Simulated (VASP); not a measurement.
A run of VASP 6.6.1 is set up as follows.

INCAR

```
SYSTEM = PPt
  PREC = Accurate
  ENCUT = 500
  EDIFF = 1E-6
  ISMEAR = 0
  SIGMA = 0.1
  LREAL = .FALSE.
  LASPH = .TRUE.
  NELM = 120
  ALGO = Normal
  ISIF = 2
  LWAVE = .FALSE.
  LCHARG = .FALSE.
  GGA = PE
  NBANDS = 23
  GGA_COMPAT = .FALSE.
```

The input KPOINTS:

```
Automatic mesh
0
G
  6 6 6
  0 0 0
```

Contents of POSCAR:

```
PPt
1.0
    0.0000000000      3.1328573183      3.1328573183
    3.1328573183      0.0000000000      3.1328573183
    3.1328573183      3.1328573183      0.0000000000
P Pt
2 2
Direct
    0.0000000000      0.0000000000      0.0000000000
    0.2500000000      0.2500000000      0.2500000000
    0.5000000000      0.5000000000      0.5000000000
    0.7500000000      0.7500000000      0.7500000000
```

Potentials or basis: VASP PAW PBE potentials, release 64 (P, Pt).

Launch:

```sh
$ cat potpaw_PBE.64/P/POTCAR potpaw_PBE.64/Pt/POTCAR > POTCAR
$ mpirun -np 1 vasp_std > vasp.out
```

Problem. What does it give for the pressure?

Solution. -0.1 GPa.

Problem. Estimate the band gap on the k mesh.

Solution. Zero (bands 15 and 16 overlap by 1.49 eV).

Caveat: spin-orbit coupling is left out, which moves the levels of the heavy elements.

The PBE single point behind this (4 atoms in its input) took 31 s of wall time on one MPI rank of Intel Xeon 8481C. The host was shared with other jobs, which can slow a run.
